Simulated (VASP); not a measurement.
# Mg3S4 (P1) in VASP: single point with PBE

Aim: the single point of Mg3S4 with PBE.

Program: VASP 6.6.1. These are calculated values, not measurements. Logs are shortened: lines on timing, memory, paths and dates and some standing lists are left out, and cuts for length are marked.

### Step 1. The cell of the first run

The typed cell holds 7 atoms: a = 7.359 Å, b = 7.359 Å, c = 3.679 Å, α = 60.00°, β = 60.00°, γ = 60.00°.

### Step 2. Single point, PBE

Input file INCAR:

```
SYSTEM = Mg3S4
PREC = Accurate
ENCUT = 520
EDIFF = 1E-6
ISMEAR = 0
SIGMA = 0.05
LREAL = .FALSE.
LASPH = .TRUE.
NELM = 120
ALGO = Normal
ISIF = 2
LWAVE = .FALSE.
LCHARG = .FALSE.
GGA = PE
NBANDS = 24
GGA_COMPAT = .FALSE.
```

Input file KPOINTS:

```
Automatic mesh
0
G
  2 2 4
  0 0 0
```

Input file POSCAR:

```
Mg3S4
1.0
    0.0000000000      5.2033000000      5.2033000000
    5.2033000000      0.0000000000      5.2033000000
    2.6016500000      2.6016500000      0.0000000000
S Mg
4 3
Direct
    0.2500000000      0.2500000000      0.5000000000
    0.2500000000      0.7500000000      0.5000000000
    0.7500000000      0.2500000000      0.5000000000
    0.7500000000      0.7500000000      0.5000000000
    0.0631548248      0.0798538428      0.1407581727
    0.5000000000      0.0000000000      0.0000000000
    0.5000000000      0.5000000000      0.0000000000
```

Potentials or basis: VASP PAW PBE potentials, release 64 (S, Mg).

On the command line:

```console
$ cat potpaw_PBE.64/S/POTCAR potpaw_PBE.64/Mg/POTCAR > POTCAR
$ mpirun -np 1 vasp_std > vasp.out
```

OUTCAR:

```text
SYSTEM = Mg3S4
   PREC = Accurate
   ENCUT = 520
   EDIFF = 1E-6
   ISMEAR = 0
   LREAL = .FALSE.
   LASPH = .TRUE.
   NELM = 120
   ISIF = 2
   GGA = PE

 ion  position               nearest neighbor table
   1  0.250  0.250  0.500-   5 2.13   6 2.60   6 2.60   7 2.60   5 3.22
   2  0.250  0.750  0.500-   5 2.19   7 2.60   6 2.60   7 2.60
   3  0.750  0.250  0.500-   5 2.09   6 2.60   7 2.60   7 2.60
   4  0.750  0.750  0.500-   6 2.60   7 2.60   6 2.60
   5  0.063  0.080  0.141-   3 2.09   1 2.13   2 2.19   6 2.77   1 3.22
   6  0.500  0.000  0.000-   1 2.60   2 2.60   4 2.60   1 2.60   3 2.60   4 2.60   5 2.77
   7  0.500  0.500  0.000-   1 2.60   2 2.60   3 2.60   2 2.60   3 2.60   4 2.60

  LATTYP: Found a base centered orthorhombic cell.
 ALAT       =     7.3585774291
 B/A-ratio  =     1.4142135624
 C/A-ratio  =     0.5000000000

  Lattice vectors:

 A1 = (  -2.6016500000,   2.6016500000,  -5.2033000000)
 A2 = (  -2.6016500000,   2.6016500000,   5.2033000000)
 A3 = (   2.6016500000,   2.6016500000,   0.0000000000)

Analysis of symmetry for initial positions (statically):
=====================================================================
 Subroutine PRICEL returns:
 Original cell was already a primitive cell.

 Routine SETGRP: Setting up the symmetry group for a
 base centered orthorhombic supercell.

 Subroutine GETGRP returns: Found  1 space group operations
 (whereof  1 operations were pure point group operations)
 out of a pool of  8 trial point group operations.

The static configuration has the point symmetry C_1 .

Analysis of symmetry for dynamics (positions and initial velocities):
=====================================================================
 Subroutine PRICEL returns:
 Original cell was already a primitive cell.

 Routine SETGRP: Setting up the symmetry group for a
 base centered orthorhombic supercell.

 Subroutine GETGRP returns: Found  1 space group operations
 (whereof  1 operations were pure point group operations)
 out of a pool of  8 trial point group operations.

The dynamic configuration has the point symmetry C_1 .

 Subroutine INISYM returns: Found  1 space group operations
 (whereof  1 operations are pure point group operations),
 and found     1 'primitive' translations

----------------------------------------------------------------------------------------

                                     Primitive cell

  volume of cell :     140.8759

  direct lattice vectors                    reciprocal lattice vectors
     0.000000000  5.203300000  5.203300000    -0.096092864  0.096092864  0.096092864
     5.203300000  0.000000000  5.203300000     0.096092864 -0.096092864  0.096092864
     2.601650000  2.601650000  0.000000000     0.192185728  0.192185728 -0.192185728

  length of vectors
     7.358577429  7.358577429  3.679288715     0.166437723  0.166437723  0.332875446

  position of ions in fractional coordinates (direct lattice)
     0.250000000  0.250000000  0.500000000
     0.250000000  0.750000000  0.500000000
     0.750000000  0.250000000  0.500000000
     0.750000000  0.750000000  0.500000000
     0.063154825  0.079853843  0.140758173
     0.500000000  0.000000000  0.000000000
     0.500000000  0.500000000  0.000000000

  ion indices of the primitive-cell ions
   primitive index   ion index
                 1           1
                 2           2
                 3           3
                 4           4
                 5           5
                 6           6
                 7           7

----------------------------------------------------------------------------------------

 KPOINTS: Automatic mesh

Automatic generation of k-mesh.
 Grid dimensions read from file:
 generate k-points for:    2    2    4

 Generating k-lattice:

  Cartesian coordinates                     Fractional coordinates (reciprocal lattice)
    -0.048046432  0.048046432  0.048046432     0.500000000  0.000000000  0.000000000
     0.048046432 -0.048046432  0.048046432     0.000000000  0.500000000  0.000000000
     0.048046432  0.048046432 -0.048046432     0.000000000  0.000000000  0.250000000

  Length of vectors
     0.083218861  0.083218861  0.083218861

  Shift w.r.t. Gamma in fractional coordinates (k-lattice)
     0.000000000  0.000000000  0.000000000

 Subroutine IBZKPT returns following result:
 ===========================================

 Found     12 irreducible k-points:

 Following reciprocal coordinates:
            Coordinates               Weight
  0.000000  0.000000  0.000000      1.000000
  0.500000  0.000000  0.000000      1.000000
  0.000000  0.500000  0.000000      1.000000
  0.500000  0.500000  0.000000      1.000000
  0.000000  0.000000  0.250000      2.000000
  0.500000  0.500000  0.250000      2.000000
  0.500000  0.000000  0.250000      2.000000
  0.000000  0.500000  0.250000      2.000000
  0.000000  0.000000  0.500000      1.000000
  0.500000  0.000000  0.500000      1.000000
  0.000000  0.500000  0.500000      1.000000
  0.500000  0.500000  0.500000      1.000000
   k-points           NKPTS =     12   k-points in BZ     NKDIM =     12   number of bands    NBANDS=     24
   number of dos      NEDOS =    301   number of ions     NIONS =      7
   total plane-waves  NPLWV =  87808
   dimension x,y,z NGX =    56 NGY =   56 NGZ =   28
   dimension x,y,z NGXF=   112 NGYF=  112 NGZF=   56
   ions per type =               4   3
   NGX,Y,Z   is equivalent  to a cutoff of  12.65, 12.65, 12.65 a.u.
   NGXF,Y,Z  is equivalent  to a cutoff of  25.30, 25.30, 25.30 a.u.
 SYSTEM =  Mg3S4
   PREC   = accura    normal or accurate (medium, high low for compatibility)
   ISTART =      0    job   : 0-new  1-cont  2-samecut
   ICHARG =      2    charge: 1-file 2-atom 10-const
   ISPIN  =      1    spin polarized calculation?
   LNONCOLLINEAR =      F non collinear calculations
   LSORBIT =      F    spin-orbit coupling
   LASPH  =      T    aspherical Exc in radial PAW
   ENCUT  =  520.0 eV  38.22 Ry    6.18 a.u.  13.68 13.68  6.84*2*pi/ulx,y,z
   NELM   =    120;   NELMIN=  2; NELMDL= -5     # of ELM steps
   EDIFF  = 0.1E-05   stopping-criterion for ELM
   LREAL  =      F    real-space projection
   EDIFFG = 0.1E-04   stopping-criterion for IOM
   NSW    =      0    number of steps for IOM
   IBRION =     -1    ionic relax: 0-MD 1-quasi-New 2-CG
   NFREE  =      0    steps in history (QN), initial steepest desc. (CG)
   ISIF   =      2    stress and relaxation
   ISYM   =      2    0-nonsym 1-usesym 2-fastsym
   POTIM  = 0.5000    time-step for ionic-motion
   TEBEG  =    0.0;   TEEND  =   0.0 temperature during run
   PSTRESS=    0.0 pullay stress
   NELECT =      30.0000    total number of electrons
   NUPDOWN=      -1.0000    fix difference up-down
   EMIN   =  10.00;   EMAX   =-10.00  energy-range for DOS
   EFERMI =   0.00;   METHOD = LEGACY
   ISMEAR =     0;   SIGMA  =   0.05  broadening in eV -4-tet -1-fermi 0-gaus
   EFERMI_NEDOS =   21; number of points for ismear=-14 and -15
   IALGO  =     38    algorithm
   IMIX   =      4    mixing-type and parameters
     AMIX     =   0.40;   BMIX     =  1.00
     AMIX_MAG =   1.60;   BMIX_MAG =  1.00
  volume/ion in A,a.u.               =      20.13       135.81
  Fermi-wavevector in a.u.,A,eV,Ry     =   0.977619  1.847432 13.003622  0.955739
  Thomas-Fermi vector in A             =   2.108331
   LORBIT       =      0    0 simple, 1 ext, 2 COOP (PROOUT), +10 PAW based schemes
   GGA     = PE    functional components
   LHFCALC =     F    Hartree Fock is set to
   AEXX    =    0.0000 exact exchange contribution
   IVDW    =     0    specifies the selected vdW correction
   LEPSILON=     F    determine dielectric tensor
   LRPA    =     F    only Hartree local field effects (RPA)
 non-spin polarized calculation
 Gauss-broadening in eV      SIGMA  =   0.05
  energy-cutoff  :      520.00
  volume of cell :      140.88
 maximum number of plane-waves:      3822
 NGX is ok and might be reduce to    56
   NGX = 27   NGY = 27   NGZ = 13

 number of electron      29.9999999 magnetization

 Free energy of the ion-electron system (eV)
  ---------------------------------------------------
  ext. energy  EPLUGINS =         0.00000000
  ---------------------------------------------------
  free energy    TOTEN  =       -25.32737173 eV

  energy without entropy =      -25.30893143  energy(sigma->0) =      -25.31815158

 E-fermi :   2.3839     XC(G=0):  -9.0979

 val. band max:        2.3592937576   @ k =   0.5000   0.5000   0.0000
 cond. band min:       2.3839737465   @ k =   0.0000   0.0000   0.5000
 fundamental gap:      0.0246799889
 Fermi energy:         2.3838863760

 k-point     1 :       0.0000    0.0000    0.0000
  band No.  band energies     occupation
      1     -10.0135      2.00000
      2      -8.8754      2.00000
      3      -8.7984      2.00000
      4      -8.4501      2.00000
      5      -2.2200      2.00000
      6      -1.4120      2.00000
[... 16 lines left out ...]
     23      10.3334      0.00000
     24      10.4698      0.00000

 k-point     2 :       0.5000    0.0000    0.0000
  band No.  band energies     occupation
      1      -9.6318      2.00000
      2      -9.3722      2.00000
      3      -8.7370      2.00000
      4      -8.5638      2.00000
      5      -1.4412      2.00000
      6      -0.7667      2.00000
[... 16 lines left out ...]
     23      10.6482      0.00000
     24      10.8743      0.00000

 k-point     3 :       0.0000    0.5000    0.0000
  band No.  band energies     occupation
      1      -9.6415      2.00000
      2      -9.3584      2.00000
      3      -8.7417      2.00000
      4      -8.5639      2.00000
      5      -1.4537      2.00000
      6      -0.7906      2.00000
[... 16 lines left out ...]
     23      10.3407      0.00000
     24      10.7842      0.00000

 k-point     4 :       0.5000    0.5000    0.0000
  band No.  band energies     occupation
      1      -9.4627      2.00000
      2      -9.2969      2.00000
      3      -8.8985      2.00000
      4      -8.7396      2.00000
      5      -1.2255      2.00000
      6      -0.4355      2.00000
[... 16 lines left out ...]
     23      10.0902      0.00000
     24      10.4240      0.00000

 k-point     5 :       0.0000    0.0000    0.2500
  band No.  band energies     occupation
      1      -9.5157      2.00000
      2      -8.8004      2.00000
      3      -8.7055      2.00000
      4      -8.5059      2.00000
      5      -1.4916      2.00000
      6      -0.9439      2.00000
[... 16 lines left out ...]
     23      10.0296      0.00000
     24      10.8110      0.00000

 k-point     6 :       0.5000    0.5000    0.2500
  band No.  band energies     occupation
      1      -9.5281      2.00000
      2      -8.7821      2.00000
      3      -8.7008      2.00000
      4      -8.5117      2.00000
      5      -1.6748      2.00000
      6      -0.9086      2.00000
[... 16 lines left out ...]
     23      10.1511      0.00000
     24      10.9590      0.00000

 k-point     7 :       0.5000    0.0000    0.2500
  band No.  band energies     occupation
      1      -9.3811      2.00000
      2      -8.9711      2.00000
      3      -8.7917      2.00000
      4      -8.4195      2.00000
      5      -1.1236      2.00000
      6      -0.7626      2.00000
[... 16 lines left out ...]
     23      10.3365      0.00000
     24      10.5535      0.00000

 k-point     8 :       0.0000    0.5000    0.2500
  band No.  band energies     occupation
      1      -9.3779      2.00000
      2      -8.9715      2.00000
      3      -8.7971      2.00000
      4      -8.4172      2.00000
      5      -1.1291      2.00000
      6      -0.7451      2.00000
[... 16 lines left out ...]
     23      10.3992      0.00000
     24      10.5591      0.00000

 k-point     9 :       0.0000    0.0000    0.5000
  band No.  band energies     occupation
      1      -8.9346      2.00000
      2      -8.8320      2.00000
      3      -8.5430      2.00000
      4      -8.3781      2.00000
      5      -1.9966      2.00000
      6      -1.7016      2.00000
[... 16 lines left out ...]
     23      10.2608      0.00000
     24      10.3648      0.00000

 k-point    10 :       0.5000    0.0000    0.5000
  band No.  band energies     occupation
      1      -8.8327      2.00000
      2      -8.7464      2.00000
      3      -8.7212      2.00000
      4      -8.4489      2.00000
      5      -1.4531      2.00000
      6      -1.1411      2.00000
[... 16 lines left out ...]
     23      10.0142      0.00000
     24      10.3035      0.00000

 k-point    11 :       0.0000    0.5000    0.5000
  band No.  band energies     occupation
      1      -8.8191      2.00000
      2      -8.7562      2.00000
      3      -8.7290      2.00000
      4      -8.4446      2.00000
      5      -1.4739      2.00000
      6      -1.1178      2.00000
[... 16 lines left out ...]
     23       9.9068      0.00000
     24      10.6564      0.00000

 k-point    12 :       0.5000    0.5000    0.5000
  band No.  band energies     occupation
      1      -8.9974      2.00000
      2      -8.8620      2.00000
      3      -8.5124      2.00000
      4      -8.3564      2.00000
      5      -0.9947      2.00000
      6      -0.9492      2.00000
[... 16 lines left out ...]
     23      10.4532      0.00000
     24      10.7032      0.00000

------------------------ aborting loop because EDIFF is reached ----------------------------------------

  FORCE on cell =-STRESS in cart. coord.  units (eV):
  Direction    XX          YY          ZZ          XY          YZ          ZX
  --------------------------------------------------------------------------------------
  -------------------------------------------------------------------------------------
  Total        6.6294386      4.7683217      6.1148548     -3.2649541     -1.8364808     -4.7953675
  in kB       75.3964223     54.2299909     69.5440745    -37.1322325    -20.8862456    -54.5375817
  external PRESSURE =      66.3901625 kB  Pullay stress =       0.0000000 kB

 VOLUME and BASIS-vectors are now :
 -----------------------------------------------------------------------------
  energy-cutoff  :      520.00
  volume of cell :      140.88
      direct lattice vectors                 reciprocal lattice vectors
     0.000000000  5.203300000  5.203300000    -0.096092864  0.096092864  0.096092864
     5.203300000  0.000000000  5.203300000     0.096092864 -0.096092864  0.096092864
     2.601650000  2.601650000  0.000000000     0.192185728  0.192185728 -0.192185728

 POSITION                                       TOTAL-FORCE (eV/Angst)
 -----------------------------------------------------------------------------------
      2.60165      2.60165      2.60165        -1.356945     -0.822824      2.593711
      5.20330      2.60165      5.20330        -0.851529      1.976366     -0.503435
      2.60165      5.20330      5.20330         3.563411     -1.400391     -1.612928
      5.20330      5.20330      7.80495         0.079481     -0.068336     -0.051691
      0.78171      0.69482      0.74412        -1.156108     -0.246362     -1.045931
      0.00000      2.60165      2.60165        -0.285481      0.581739      0.605817
      2.60165      2.60165      5.20330         0.007173     -0.020193      0.014459
 -----------------------------------------------------------------------------------
    total drift:                                0.000016     -0.000184     -0.000184

  FREE ENERGIE OF THE ION-ELECTRON SYSTEM (eV)
  ---------------------------------------------------
  free  energy   TOTEN  =       -25.3273717267 eV

  energy  without entropy=      -25.3089314285  energy(sigma->0) =      -25.31815158
```

It took 68 s on 1 thread of Intel Xeon (Emerald Rapids), shared host; peak memory 0.28 GiB.

What came out:

- Free energy: -25.3274 eV
- Pressure: 6.6 GPa
- Largest force: 4.155 eV/Å
- Band gap on the k mesh: zero (bands 15 and 16 overlap by 0.80 eV)

Forces on the atoms (eV/Å):
```
S   -1.357 -0.823  2.594
S   -0.852  1.976 -0.503
S    3.563 -1.400 -1.613
S    0.079 -0.068 -0.052
Mg  -1.156 -0.246 -1.046
Mg  -0.285  0.582  0.606
Mg   0.007 -0.020  0.014
```

Caveat: the k points lie up to 0.52 Å⁻¹ apart, too coarse for converged energies and pressures of a metal; semilocal functionals underestimate gaps, and a narrow one can read as zero; forces of over 1 eV/Å act on the atoms, so gaps and moduli don't describe the material at rest.

The gap in the log of VASP goes by the Fermi energy; the results here count the filled bands.